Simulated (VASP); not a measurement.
# TaN in VASP: single point with PBE+D3(BJ)

Aim: the single point of TaN with PBE+D3(BJ).

Program: VASP 6.6.1. These are calculated values, not measurements. Logs are shortened: lines on timing, memory, paths and dates and some standing lists are left out, and cuts for length are marked.

## 1. The cell of the first run

The cell holds a slab with vacuum, 16 atoms: a = 6.214 Å, b = 6.214 Å, c = 25.623 Å, α = 90.00°, β = 90.00°, γ = 120.00°.

## 2. Single point, PBE+D3(BJ)

INCAR

```
SYSTEM = TaN
PREC     = Accurate       ! precision mode
ENCUT    = 520            ! plane-wave cutoff, eV
EDIFF    = 1E-6           ! SCF threshold, eV
ISMEAR   = 1              ! smearing method
SIGMA    = 0.1            ! smearing width, eV
LREAL    = .FALSE.        ! projectors in reciprocal space
LASPH    = .TRUE.         ! aspherical terms in the spheres
NELM     = 120            ! most SCF steps
ALGO     = Normal         ! electronic algorithm
ISIF     = 2              ! what is computed and relaxed
LWAVE    = .FALSE.        ! write WAVECAR
LCHARG   = .FALSE.        ! write CHGCAR
LDIPOL   = .TRUE.       
IDIPOL   = 3            
DIPOL    = 0.5 0.5 0.674
GGA      = PE             ! functional
IVDW     = 12             ! dispersion correction
NBANDS   = 78             ! bands
GGA_COMPAT= .FALSE.      
NELMDL   = -8
```

KPOINTS

```
regular mesh
0
G
  6 6 1
  0 0 0
```

POSCAR

```
TaN
1.0
    5.3811191488      3.1067905891      0.0000000000
   -5.3811191488      3.1067905891      0.0000000000
    0.0000000000      0.0000000000     25.6228097796
Ta N
8 8
Direct
    0.3333333333      0.0000000000      0.6000719230
    0.3329765876      0.4918462490      0.6021904093
    0.8255363281      0.0003567458      0.6021904093
    0.8414870843      0.5077970052      0.6021904093
    0.6649703570      0.1656541370      0.7022034461
    0.6666666667      0.6666666667      0.7090768284
    0.1676791963      0.1659828866      0.7022034461
    0.1673504467      0.6683629763      0.7022034461
    0.5091629564      0.3400478915      0.6520717857
    0.4975516018      0.8241703770      0.6520717857
    1.0000000000      0.3333333333      0.6508231767
   -0.0067145582      0.8357817315      0.6520717857
    0.8334823167      0.4980633260      0.7399934639
    0.8352700074      0.0020856574      0.7399934639
    0.3312476759      0.4998510166      0.7399934639
    0.3333333333      0.0000000000      0.7393430579
```

Potentials or basis: VASP PAW PBE potentials, release 64 (Ta_pv, N).

Launch:

```bash
> cat potpaw_PBE.64/Ta_pv/POTCAR potpaw_PBE.64/N/POTCAR > POTCAR
> mpirun -np 1 vasp_std > vasp.out
```

OUTCAR:

```text
SYSTEM = TaN
   PREC = Accurate
   ENCUT = 520
   EDIFF = 1E-6
   ISMEAR = 1
   LREAL = .FALSE.
   LASPH = .TRUE.
   NELM = 120
   ISIF = 2
   GGA = PE
   IVDW = 12
   NELMDL = -8
 IVDW          = 12

 ion  position               nearest neighbor table
   1  0.333  0.000  0.600-  12 2.26  10 2.26   9 2.26   2 3.06   4 3.06   3 3.06   4 3.16   3 3.16
                             2 3.16   7 3.17   8 3.17   5 3.17
   2  0.333  0.492  0.602-   9 2.18  11 2.18  10 2.20   1 3.06   3 3.10   4 3.10   7 3.11   4 3.11
                             3 3.11   8 3.16   1 3.16   6 3.28
   3  0.826  0.000  0.602-  10 2.18  11 2.18  12 2.20   1 3.06   4 3.10   2 3.10   5 3.11   2 3.11
                             4 3.11   7 3.16   1 3.16   6 3.28
   4  0.841  0.508  0.602-  12 2.18  11 2.18   9 2.20   1 3.06   3 3.10   2 3.10   8 3.11   2 3.11
                             3 3.11   5 3.16   1 3.16   6 3.28
   5  0.665  0.166  0.702-  16 2.02  13 2.03  14 2.04   9 2.19  11 2.23  10 2.24   8 3.09   7 3.09
                             3 3.11   6 3.11   6 3.11   8 3.12   7 3.12   4 3.16   1 3.17
   6  0.667  0.667  0.709-  14 1.97  13 1.97  15 1.97  12 2.29   9 2.29  10 2.29   5 3.11   8 3.11
                             7 3.11   7 3.11   8 3.11   5 3.11   4 3.28   3 3.28   2 3.28
   7  0.168  0.166  0.702-  16 2.02  14 2.03  15 2.04  12 2.19  11 2.23   9 2.24   8 3.09   5 3.09
                             2 3.11   6 3.11   6 3.11   5 3.12   8 3.12   3 3.16   1 3.17
   8  0.167  0.668  0.702-  16 2.02  15 2.03  13 2.04  10 2.19  11 2.23  12 2.24   5 3.09   7 3.09
                             4 3.11   6 3.11   6 3.11   5 3.12   7 3.12   2 3.16   1 3.17
   9  0.509  0.340  0.652-   2 2.18   5 2.19   4 2.20   7 2.24   1 2.26   6 2.29
  10  0.498  0.824  0.652-   3 2.18   8 2.19   2 2.20   5 2.24   1 2.26   6 2.29
  11  0.000  0.333  0.651-   3 2.18   2 2.18   4 2.18   5 2.23   8 2.23   7 2.23
  12  0.993  0.836  0.652-   4 2.18   7 2.19   3 2.20   8 2.24   1 2.26   6 2.29
  13  0.833  0.498  0.740-   6 1.97   5 2.03   8 2.04
  14  0.835  0.002  0.740-   6 1.97   7 2.03   5 2.04
  15  0.331  0.500  0.740-   6 1.97   8 2.03   7 2.04
  16  0.333  0.000  0.739-   7 2.02   8 2.02   5 2.02

  LATTYP: Found a hexagonal cell.
 ALAT       =     6.2135811782
 C/A-ratio  =     4.1236782855

  Lattice vectors:

 A1 = (   5.3811191488,   3.1067905891,   0.0000000000)
 A2 = (  -5.3811191488,   3.1067905891,   0.0000000000)
 A3 = (   0.0000000000,   0.0000000000,  25.6228097796)

Analysis of symmetry for initial positions (statically):
=====================================================================
 Subroutine PRICEL returns:
 Original cell was already a primitive cell.

 Routine SETGRP: Setting up the symmetry group for a
 hexagonal supercell.

 Subroutine GETGRP returns: Found  3 space group operations
 (whereof  1 operations were pure point group operations)
 out of a pool of 24 trial point group operations.

The static configuration has the point symmetry C_1 .
 The point group associated with its full space group is C_3 .

Analysis of symmetry for dynamics (positions and initial velocities):
=====================================================================
 Subroutine PRICEL returns:
 Original cell was already a primitive cell.

 Routine SETGRP: Setting up the symmetry group for a
 hexagonal supercell.

 Subroutine GETGRP returns: Found  3 space group operations
 (whereof  1 operations were pure point group operations)
 out of a pool of 24 trial point group operations.

The dynamic configuration has the point symmetry C_1 .
 The point group associated with its full space group is C_3 .

 Subroutine INISYM returns: Found  3 space group operations
 (whereof  1 operations are pure point group operations),
 and found     1 'primitive' translations

----------------------------------------------------------------------------------------

                                     Primitive cell

  volume of cell :     856.7248

  direct lattice vectors                    reciprocal lattice vectors
     5.381119149  3.106790589  0.000000000     0.092917474  0.160937786  0.000000000
    -5.381119149  3.106790589  0.000000000    -0.092917474  0.160937786  0.000000000
     0.000000000  0.000000000 25.622809780     0.000000000  0.000000000  0.039027726

  length of vectors
     6.213581178  6.213581178 25.622809780     0.185834949  0.185834949  0.039027726

[... 49 lines left out ...]
    -0.015486246  0.026822964  0.000000000     0.000000000  0.166666667  0.000000000
     0.000000000  0.000000000  0.039027726     0.000000000  0.000000000  1.000000000

  Length of vectors
     0.030972491  0.030972491  0.039027726

  Shift w.r.t. Gamma in fractional coordinates (k-lattice)
     0.000000000  0.000000000  0.000000000

 Subroutine IBZKPT returns following result:
 ===========================================

 Found      8 irreducible k-points:

 Following reciprocal coordinates:
            Coordinates               Weight
  0.000000  0.000000  0.000000      1.000000
  0.166667  0.000000  0.000000      6.000000
  0.333333  0.000000  0.000000      6.000000
  0.500000  0.000000  0.000000      3.000000
  0.166667  0.166667  0.000000      6.000000
  0.333333  0.166667  0.000000      6.000000
 -0.333333  0.500000  0.000000      6.000000
  0.333333  0.333333  0.000000      2.000000
   k-points           NKPTS =      8   k-points in BZ     NKDIM =      8   number of bands    NBANDS=     78
   number of dos      NEDOS =    301   number of ions     NIONS =     16
   total plane-waves  NPLWV = 442368
   dimension x,y,z NGX =    48 NGY =   48 NGZ =  192
   dimension x,y,z NGXF=    96 NGYF=   96 NGZF=  384
   ions per type =               8   8
   NGX,Y,Z   is equivalent  to a cutoff of  12.84, 12.84, 12.46 a.u.
   NGXF,Y,Z  is equivalent  to a cutoff of  25.69, 25.69, 24.91 a.u.
 SYSTEM =  TaN
   PREC   = accura    normal or accurate (medium, high low for compatibility)
   ISTART =      0    job   : 0-new  1-cont  2-samecut
   ICHARG =      2    charge: 1-file 2-atom 10-const
   ISPIN  =      1    spin polarized calculation?
   LNONCOLLINEAR =      F non collinear calculations
   LSORBIT =      F    spin-orbit coupling
   LASPH  =      T    aspherical Exc in radial PAW
   ENCUT  =  520.0 eV  38.22 Ry    6.18 a.u.  11.55 11.55 47.64*2*pi/ulx,y,z
   NELM   =    120;   NELMIN=  2; NELMDL= -8     # of ELM steps
   EDIFF  = 0.1E-05   stopping-criterion for ELM
   LREAL  =      F    real-space projection
   EDIFFG = 0.1E-04   stopping-criterion for IOM
   NSW    =      0    number of steps for IOM
   IBRION =     -1    ionic relax: 0-MD 1-quasi-New 2-CG
   NFREE  =      0    steps in history (QN), initial steepest desc. (CG)
   ISIF   =      2    stress and relaxation
   ISYM   =      2    0-nonsym 1-usesym 2-fastsym
   POTIM  = 0.5000    time-step for ionic-motion
   TEBEG  =    0.0;   TEEND  =   0.0 temperature during run
   PSTRESS=    0.0 pullay stress
   NELECT =     128.0000    total number of electrons
   NUPDOWN=      -1.0000    fix difference up-down
   EMIN   =  10.00;   EMAX   =-10.00  energy-range for DOS
   EFERMI =   0.00;   METHOD = LEGACY
   ISMEAR =     1;   SIGMA  =   0.10  broadening in eV -4-tet -1-fermi 0-gaus
   EFERMI_NEDOS =   21; number of points for ismear=-14 and -15
   IALGO  =     38    algorithm
   IMIX   =      4    mixing-type and parameters
     AMIX     =   0.40;   BMIX     =  1.00
     AMIX_MAG =   1.60;   BMIX_MAG =  1.00
  volume/ion in A,a.u.               =      53.55       361.34
  Fermi-wavevector in a.u.,A,eV,Ry     =   0.868689  1.641584 10.267239  0.754621
  Thomas-Fermi vector in A             =   1.987404
   LORBIT       =      0    0 simple, 1 ext, 2 COOP (PROOUT), +10 PAW based schemes
   GGA     = PE    functional components
   LHFCALC =     F    Hartree Fock is set to
   AEXX    =    0.0000 exact exchange contribution
   IVDW    =    12    specifies the selected vdW correction
   LEPSILON=     F    determine dielectric tensor
   LRPA    =     F    only Hartree local field effects (RPA)
 non-spin polarized calculation
 Methfessel and Paxton  Order N= 1 SIGMA  =   0.10
  energy-cutoff  :      520.00
  volume of cell :      856.72
 maximum number of plane-waves:     23117
 NGX is ok and might be reduce to    48
   NGX = 23   NGY = 23   NGZ = 95

 dipolmoment           0.000000      0.000000     -0.534690 electrons x Angstroem

 number of electron     127.9999997 magnetization

 dipolmoment           0.000000      0.000000      0.148075 electrons x Angstroem

 Free energy of the ion-electron system (eV)
  ---------------------------------------------------
  ext. energy  EPLUGINS =         0.00000000
  ---------------------------------------------------
  free energy    TOTEN  =      -168.00168734 eV

  energy without entropy =     -168.00509011  energy(sigma->0) =     -168.00282160

 E-fermi :  -2.4882     XC(G=0):  -3.4887

 val. band max:       -2.4894425798   @ k =   0.0000   0.0000   0.0000
 cond. band min:      -2.4723438474   @ k =   0.0000   0.0000   0.0000
 fundamental gap:      0.0170987324
 Fermi energy:        -2.4882483486

 k-point     1 :       0.0000    0.0000    0.0000
  band No.  band energies     occupation
      1     -38.8413      2.00000
      2     -38.8362      2.00000
      3     -38.8362      2.00000
      4     -38.5360      2.00000
      5     -38.3943      2.00000
      6     -38.3782      2.00000
[... 621 lines left out ...]
     75      -0.3935      0.00000
     76      -0.2216      0.00000
 [bands above 76 left out]

------------------------ aborting loop because EDIFF is reached ----------------------------------------

 vacuum level on the upper side and lower side of the slab       (xc-potential included)         0.333        -0.461

 Edisp (eV)   -4.17363

 E8    (eV) :    -2.0051

  FORCE on cell =-STRESS in cart. coord.  units (eV):
  Direction    XX          YY          ZZ          XY          YZ          ZX
  --------------------------------------------------------------------------------------
  -------------------------------------------------------------------------------------
  Total     -11.19352   -11.19352     1.77562    -0.00000     0.00000     0.00000
  in kB     -20.93321   -20.93321     3.32062    -0.00000     0.00000     0.00000
  external pressure =      -12.85 kB  Pullay stress =        0.00 kB

 VOLUME and BASIS-vectors are now :
 -----------------------------------------------------------------------------
  energy-cutoff  :      520.00
  volume of cell :      856.72
      direct lattice vectors                 reciprocal lattice vectors
     5.381119149  3.106790589  0.000000000     0.092917474  0.160937786  0.000000000
    -5.381119149  3.106790589  0.000000000    -0.092917474  0.160937786  0.000000000
     0.000000000  0.000000000 25.622809780     0.000000000  0.000000000  0.039027726

 POSITION                                       TOTAL-FORCE (eV/Angst)
 -----------------------------------------------------------------------------------
      1.79371      1.03560     15.37553         0.000000      0.000000      0.576615
     -0.85490      2.56255     15.42981        -0.375523      0.216119     -0.077110
      4.44039      2.56588     15.42981         0.374926      0.217153     -0.077110
      1.79563      4.19194     15.42981         0.000597     -0.433272     -0.077110
      2.68688      2.58058     17.99243        -0.015403     -0.012808      0.176220
      0.00000      4.14239     18.16854         0.000000      0.000000     -0.069051
[... 8 lines left out ...]
     -0.90727      2.58205     18.96071         0.003333     -0.096289      0.234317
      1.79371      1.03560     18.94405         0.000000      0.000000      0.112204
 -----------------------------------------------------------------------------------
    total drift:                                0.000001     -0.000001      0.001497

  FREE ENERGIE OF THE ION-ELECTRON SYSTEM (eV)
  ---------------------------------------------------
  free  energy   TOTEN  =      -172.1753172143 eV

  energy  without entropy=     -172.1787199791  energy(sigma->0) =     -172.17645147

 vacuum level on the upper side and lower side of the slab         3.122         2.322
```

Run time: 32 min. Hardware: 1 thread of Oxide Virtual Turin-like, shared host; peak memory 1 GiB.

What came out:

| Property | Result |
| --- | --- |
| Free energy | -172.1753 eV |
| Largest force | 0.577 eV/Å |
| Band gap on the k mesh | 0.01 eV |
| Dispersion energy per atom | -0.261 eV |

Forces on the atoms (eV/Å):
```
Ta   0.000  0.000  0.577
Ta  -0.376  0.216 -0.077
Ta   0.375  0.217 -0.077
Ta   0.001 -0.433 -0.077
Ta  -0.015 -0.013  0.176
Ta   0.000  0.000 -0.069
Ta   0.019 -0.007  0.176
Ta  -0.003  0.020  0.176
N   -0.221 -0.226 -0.479
N   -0.086  0.304 -0.479
N    0.000  0.000 -0.182
N    0.306 -0.078 -0.479
N    0.082  0.051  0.234
N   -0.085  0.045  0.234
N    0.003 -0.096  0.234
N    0.000  0.000  0.112
```

Caveat: the smearing spreads over this small gap; spin-orbit coupling is left out, which moves the levels of the heavy elements.
